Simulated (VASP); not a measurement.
# AlGaN2 in VASP: further runs

The runs below take AlGaN2 through single point, with r2SCAN.

Program: VASP 6.6.1. These are calculated values, not measurements. Logs are shortened: lines on timing, memory, paths and dates and some standing lists are left out, and cuts for length are marked.

## Step 1: The cell of the first run

The structure is orthorhombic, space group Pmm2 (No. 25). Conventional cell: a = 3.162 Å, b = 3.327 Å, c = 4.251 Å, α = 90.00°, β = 90.00°, γ = 90.00°. Within 2.5 Å of Al (site symmetry mm2) lie 4 N at 1.89 to 1.93 Å. Ga (site symmetry mm2) has 4 N at 1.95 to 1.98 Å within 2.6 Å. Within 2.5 Å of N (site symmetry mm2) lie 2 Al at 1.89 Å and 2 Ga at 1.98 Å. Within 2.6 Å of N (site symmetry mm2) lie 2 Al at 1.93 Å and 2 Ga at 1.95 Å.

## Step 2: Single point, r2SCAN (uniaxial strain along a: +6.0 %, then relaxed in part)

Contents of POSCAR:

```
AlGaN2
1.0
    3.3268380107      0.0000000000      0.0000000000
    0.0000000000      3.1615375508      0.0000000000
    0.0000000000      0.0000000000      4.2509311092
Al Ga N
1 1 2
Direct
    0.5000000000      0.5000000000      0.4967468769
    0.0000000000      0.0000000000     -0.0038097307
    0.5000000000      0.0000000000      0.7414609359
    0.0000000000      0.5000000000      0.2656019179
```

Contents of INCAR.step1:

```
SYSTEM = AlGaN2
PREC     = Accurate       ! precision mode
ENCUT    = 520            ! plane-wave cutoff, eV
ISMEAR   = 0              ! smearing method
SIGMA    = 0.02           ! smearing width, eV
LREAL    = .False.        ! projectors in reciprocal space
LASPH    = .True.         ! aspherical terms in the spheres
NELM     = 60             ! most SCF steps
NBANDS   = 21             ! bands
GGA      = PE             ! functional
ALGO     = Normal         ! electronic algorithm
EDIFF    = 1E-4           ! SCF threshold, eV
LWAVE    = .True.         ! write WAVECAR
LCHARG   = .False.        ! write CHGCAR
```

Contents of INCAR.step2:

```
SYSTEM = AlGaN2
PREC     = Accurate       ! precision mode
ENCUT    = 520            ! plane-wave cutoff, eV
EDIFF    = 1E-6           ! SCF threshold, eV
ISMEAR   = 0              ! smearing method
SIGMA    = 0.02           ! smearing width, eV
LREAL    = .False.        ! projectors in reciprocal space
LASPH    = .True.         ! aspherical terms in the spheres
NELM     = 60             ! most SCF steps
ALGO     = Normal         ! electronic algorithm
ISIF     = 2              ! what is computed and relaxed
LWAVE    = .False.        ! write WAVECAR
LCHARG   = .False.        ! write CHGCAR
METAGGA  = R2SCAN         ! meta-GGA
LMIXTAU  = .True.       
NBANDS   = 21             ! bands
ISTART   = 1
```

Contents of KPOINTS:

```
Automatic mesh
0
Gamma
  8 8 6
  0 0 0
```

Potentials or basis: VASP PAW PBE potentials, release 64 (Al, Ga_d, N).

On the command line:

```bash
$ cat potpaw_PBE.64/Al/POTCAR potpaw_PBE.64/Ga_d/POTCAR potpaw_PBE.64/N/POTCAR > POTCAR
$ cp INCAR.step1 INCAR
$ mpirun -np 1 vasp_std > vasp.out
$ cp INCAR.step2 INCAR
$ mpirun -np 1 vasp_std > vasp.out
```

OUTCAR:

```text
SYSTEM = AlGaN2
   PREC = Accurate
   ENCUT = 520
   EDIFF = 1E-6
   ISMEAR = 0
   LREAL = .False.
   LASPH = .True.
   NELM = 60
   ISIF = 2
   METAGGA = R2SCAN
   ISTART = 1

 ion  position               nearest neighbor table
   1  0.500  0.500  0.497-   3 1.89   3 1.89   4 1.93   4 1.93   2 3.13   2 3.13   2 3.13   2 3.13
                             2 3.13   2 3.13   2 3.13   2 3.13
   2  0.000  0.000  0.996-   4 1.95   4 1.95   3 1.98   3 1.98   1 3.13   1 3.13   1 3.13   1 3.13
                             1 3.13   1 3.13   1 3.13   1 3.13
   3  0.500  0.000  0.741-   1 1.89   1 1.89   2 1.98   2 1.98
   4  0.000  0.500  0.266-   1 1.93   1 1.93   2 1.95   2 1.95

  LATTYP: Found a simple orthorhombic cell.
 ALAT       =     3.1615375508
 B/A-ratio  =     1.0522848321
 C/A-ratio  =     1.3445771372

  Lattice vectors:

 A1 = (   0.0000000000,  -3.1615375508,   0.0000000000)
 A2 = (   3.3268380107,   0.0000000000,   0.0000000000)
 A3 = (   0.0000000000,   0.0000000000,   4.2509311092)

Analysis of symmetry for initial positions (statically):
=====================================================================
 Subroutine PRICEL returns:
 Original cell was already a primitive cell.

 Routine SETGRP: Setting up the symmetry group for a
 simple orthorhombic supercell.

 Subroutine GETGRP returns: Found  4 space group operations
 (whereof  4 operations were pure point group operations)
 out of a pool of  8 trial point group operations.

The static configuration has the point symmetry C_2v.

Analysis of symmetry for dynamics (positions and initial velocities):
=====================================================================
 Subroutine PRICEL returns:
 Original cell was already a primitive cell.

 Routine SETGRP: Setting up the symmetry group for a
 simple orthorhombic supercell.

 Subroutine GETGRP returns: Found  4 space group operations
 (whereof  4 operations were pure point group operations)
 out of a pool of  8 trial point group operations.

The dynamic configuration has the point symmetry C_2v.

 Subroutine INISYM returns: Found  4 space group operations
 (whereof  4 operations are pure point group operations),
 and found     1 'primitive' translations

----------------------------------------------------------------------------------------

                                     Primitive cell

  volume of cell :      44.7110

  direct lattice vectors                    reciprocal lattice vectors
     3.326838011  0.000000000  0.000000000     0.300585720  0.000000000  0.000000000
     0.000000000  3.161537551  0.000000000     0.000000000  0.316301794  0.000000000
     0.000000000  0.000000000  4.250931109     0.000000000  0.000000000  0.235242580

  length of vectors
     3.326838011  3.161537551  4.250931109     0.300585720  0.316301794  0.235242580

  position of ions in fractional coordinates (direct lattice)
     0.500000000  0.500000000  0.496746877
     0.000000000  0.000000000  0.996190269
     0.500000000  0.000000000  0.741460936
     0.000000000  0.500000000  0.265601918

  ion indices of the primitive-cell ions
   primitive index   ion index
                 1           1
                 2           2
                 3           3
                 4           4

----------------------------------------------------------------------------------------

 KPOINTS: Automatic mesh

Automatic generation of k-mesh.
 Grid dimensions read from file:
 generate k-points for:    8    8    6

 Generating k-lattice:

  Cartesian coordinates                     Fractional coordinates (reciprocal lattice)
     0.037573215  0.000000000  0.000000000     0.125000000  0.000000000  0.000000000
     0.000000000  0.039537724  0.000000000     0.000000000  0.125000000  0.000000000
     0.000000000  0.000000000  0.039207097     0.000000000  0.000000000  0.166666667

  Length of vectors
     0.037573215  0.039537724  0.039207097

  Shift w.r.t. Gamma in fractional coordinates (k-lattice)
     0.000000000  0.000000000  0.000000000

 Subroutine IBZKPT returns following result:
 ===========================================

 Found    100 irreducible k-points:

 Following reciprocal coordinates:
            Coordinates               Weight
  0.000000  0.000000  0.000000      1.000000
  0.125000  0.000000  0.000000      2.000000
  0.250000  0.000000  0.000000      2.000000
  0.375000  0.000000  0.000000      2.000000
  0.500000  0.000000  0.000000      1.000000
  0.000000  0.125000  0.000000      2.000000
[... 16 lines left out ...]
  0.250000  0.500000  0.000000      2.000000
  0.375000  0.500000  0.000000      2.000000
 [... further k-points ...]
   k-points           NKPTS =    100   k-points in BZ     NKDIM =    100   number of bands    NBANDS=     21
   number of dos      NEDOS =    301   number of ions     NIONS =      4
   total plane-waves  NPLWV =  21504
   dimension x,y,z NGX =    28 NGY =   24 NGZ =   32
   dimension x,y,z NGXF=    56 NGYF=   48 NGZF=   64
   ions per type =               1   1   2
   NGX,Y,Z   is equivalent  to a cutoff of  13.99, 12.62, 12.51 a.u.
   NGXF,Y,Z  is equivalent  to a cutoff of  27.98, 25.24, 25.03 a.u.
 SYSTEM =  AlGaN2
   PREC   = accura    normal or accurate (medium, high low for compatibility)
   ISTART =      1    job   : 0-new  1-cont  2-samecut
   ICHARG =      0    charge: 1-file 2-atom 10-const
   ISPIN  =      1    spin polarized calculation?
   LNONCOLLINEAR =      F non collinear calculations
   LSORBIT =      F    spin-orbit coupling
   LASPH  =      T    aspherical Exc in radial PAW
   ENCUT  =  520.0 eV  38.22 Ry    6.18 a.u.   6.19  5.88  7.90*2*pi/ulx,y,z
   NELM   =     60;   NELMIN=  2; NELMDL=  0     # of ELM steps
   EDIFF  = 0.1E-05   stopping-criterion for ELM
   LREAL  =      F    real-space projection
   EDIFFG = 0.1E-04   stopping-criterion for IOM
   NSW    =      0    number of steps for IOM
   IBRION =     -1    ionic relax: 0-MD 1-quasi-New 2-CG
   NFREE  =      0    steps in history (QN), initial steepest desc. (CG)
   ISIF   =      2    stress and relaxation
   ISYM   =      2    0-nonsym 1-usesym 2-fastsym
   POTIM  = 0.5000    time-step for ionic-motion
   TEBEG  =    0.0;   TEEND  =   0.0 temperature during run
   PSTRESS=    0.0 pullay stress
   NELECT =      26.0000    total number of electrons
   NUPDOWN=      -1.0000    fix difference up-down
   EMIN   =  10.00;   EMAX   =-10.00  energy-range for DOS
   EFERMI =   0.00;   METHOD = LEGACY
   ISMEAR =     0;   SIGMA  =   0.02  broadening in eV -4-tet -1-fermi 0-gaus
   EFERMI_NEDOS =   21; number of points for ismear=-14 and -15
   IALGO  =     38    algorithm
   IMIX   =      4    mixing-type and parameters
     AMIX     =   0.40;   BMIX     =  1.00
     AMIX_MAG =   1.60;   BMIX_MAG =  1.00
  volume/ion in A,a.u.               =      11.18        75.43
  Fermi-wavevector in a.u.,A,eV,Ry     =   1.366453  2.582221 25.404701  1.867193
  Thomas-Fermi vector in A             =   2.492592
   LORBIT       =      0    0 simple, 1 ext, 2 COOP (PROOUT), +10 PAW based schemes
   METAGGA = R2SCAN    functional components
   LHFCALC =     F    Hartree Fock is set to
   AEXX    =    0.0000 exact exchange contribution
   IVDW    =     0    specifies the selected vdW correction
   LEPSILON=     F    determine dielectric tensor
   LRPA    =     F    only Hartree local field effects (RPA)
 non-spin polarized calculation
 Gauss-broadening in eV      SIGMA  =   0.02
  energy-cutoff  :      520.00
  volume of cell :       44.71
 maximum number of plane-waves:      1228
 NGX is ok and might be reduce to    28
   NGX = 13   NGY = 11   NGZ = 15

 number of electron      25.9999997 magnetization

 Free energy of the ion-electron system (eV)
  ---------------------------------------------------
  ext. energy  EPLUGINS =         0.00000000
  ---------------------------------------------------
  free energy    TOTEN  =       -40.94064320 eV

  energy without entropy =      -40.94064320  energy(sigma->0) =      -40.94064320

 E-fermi :   5.3099     XC(G=0): -11.9473

 val. band max:        5.2253372330   @ k =   0.0000   0.0000   0.0000
 cond. band min:       8.2313857918   @ k =   0.0000   0.0000   0.0000
 fundamental gap:      3.0060485588
 Fermi energy:         5.3098602787

 k-point     1 :       0.0000    0.0000    0.0000
  band No.  band energies     occupation
      1     -10.9563      2.00000
      2      -9.4361      2.00000
      3      -8.2263      2.00000
      4      -8.2141      2.00000
      5      -8.1558      2.00000
      6      -7.9912      2.00000
[... 13 lines left out ...]
     20      19.4588      0.00000
     21      20.3977      0.00000

 k-point     2 :       0.1250    0.0000    0.0000
  band No.  band energies     occupation
      1     -10.8403      2.00000
      2      -9.4427      2.00000
      3      -8.2246      2.00000
      4      -8.2107      2.00000
      5      -8.1412      2.00000
      6      -7.9990      2.00000
[... 13 lines left out ...]
     20      19.2476      0.00000
     21      19.9818      0.00000

 k-point     3 :       0.2500    0.0000    0.0000
  band No.  band energies     occupation
      1     -10.5254      2.00000
      2      -9.4756      2.00000
      3      -8.2205      2.00000
      4      -8.1843      2.00000
      5      -8.0851      2.00000
      6      -8.0176      2.00000
[... 13 lines left out ...]
     20      18.6493      0.00000
     21      19.1948      0.00000

 k-point     4 :       0.3750    0.0000    0.0000
  band No.  band energies     occupation
      1     -10.1181      2.00000
      2      -9.5687      2.00000
      3      -8.2162      2.00000
      4      -8.1488      2.00000
      5      -8.0361      2.00000
      6      -7.9177      2.00000
[... 13 lines left out ...]
     20      17.9369      0.00000
     21      18.3242      0.00000

 k-point     5 :       0.5000    0.0000    0.0000
  band No.  band energies     occupation
      1      -9.7749      2.00000
      2      -9.7698      2.00000
      3      -8.2144      2.00000
      4      -8.1356      2.00000
      5      -8.0437      2.00000
      6      -7.6500      2.00000
[... 13 lines left out ...]
     20      17.7579      0.00000
     21      17.8157      0.00000
[... 382 lines left out ...]
     20      17.0769      0.00000
     21      17.6525      0.00000

 k-point    22 :       0.1250    0.5000    0.0000
  band No.  band energies     occupation
      1      -9.7506      2.00000
      2      -9.5661      2.00000
      3      -8.1929      2.00000
      4      -8.0941      2.00000
      5      -8.0869      2.00000
      6      -7.5425      2.00000
[... 13 lines left out ...]
     20      17.7115      0.00000
     21      18.1673      0.00000

 k-point    23 :       0.2500    0.5000    0.0000
  band No.  band energies     occupation
      1      -9.6581      2.00000
      2      -9.4783      2.00000
      3      -8.1600      2.00000
      4      -8.1242      2.00000
      5      -8.0682      2.00000
      6      -7.4010      2.00000
[... 13 lines left out ...]
     20      18.7249      0.00000
     21      18.9904      0.00000

 k-point    24 :       0.3750    0.5000    0.0000
  band No.  band energies     occupation
      1      -9.5646      2.00000
      2      -9.4099      2.00000
      3      -8.1590      2.00000
      4      -8.1011      2.00000
      5      -8.0488      2.00000
      6      -7.2172      2.00000
[... 13 lines left out ...]
     20      19.5253      0.00000
     21      19.5846      0.00000

 [... further k-points ...]
[... 5 lines left out ...]
  --------------------------------------------------------------------------------------
  -------------------------------------------------------------------------------------
  Total       -4.4695854      0.1023331      0.0952520      0.0000000      0.0000000      0.0000000
  in kB     -160.1635769      3.6670155      3.4132713      0.0000000      0.0000000      0.0000000
  external PRESSURE =     -51.0277634 kB  Pullay stress =       0.0000000 kB

 VOLUME and BASIS-vectors are now :
 -----------------------------------------------------------------------------
  energy-cutoff  :      520.00
  volume of cell :       44.71
      direct lattice vectors                 reciprocal lattice vectors
     3.326838011  0.000000000  0.000000000     0.300585720  0.000000000  0.000000000
     0.000000000  3.161537551  0.000000000     0.000000000  0.316301794  0.000000000
     0.000000000  0.000000000  4.250931109     0.000000000  0.000000000  0.235242580

 POSITION                                       TOTAL-FORCE (eV/Angst)
 -----------------------------------------------------------------------------------
      1.66342      1.58077      2.11164         0.000000      0.000000     -0.005214
      0.00000      0.00000      4.23474         0.000000      0.000000     -0.004928
      1.66342      0.00000      3.15190         0.000000      0.000000     -0.073053
      0.00000      1.58077      1.12906         0.000000      0.000000      0.083195
 -----------------------------------------------------------------------------------
    total drift:                               -0.000000     -0.000000      0.014859

  FREE ENERGIE OF THE ION-ELECTRON SYSTEM (eV)
  ---------------------------------------------------
  free  energy   TOTEN  =       -40.9406431972 eV

  energy  without entropy=      -40.9406431972  energy(sigma->0) =      -40.94064320
```

It took 4.1 min on 1 thread of Intel Xeon Platinum 8375C at 2.90GHz (Ice Lake), shared host; peak memory 0.23 GiB.

Results:

- Free energy: -40.9406 eV
- Pressure: -5.1 GPa
- Largest force: 0.083 eV/Å
- Band gap on the k mesh: 3.01 eV, direct

Forces on the atoms (eV/Å):
```
Al   0.000  0.000 -0.005
Ga   0.000  0.000 -0.005
N    0.000  0.000 -0.073
N    0.000  0.000  0.083
```

Stress tensor (GPa, compression positive):
```
-16.02   0.00   0.00
  0.00   0.37   0.00
  0.00   0.00   0.34
```

Caveat: the cell differs from its parent crystal (uniaxial strain along a: +6.0 %, then relaxed in part); the PAW data sets were made with another functional, which shifts forces and pressure a little.

(Continued in part 2 of 2.)
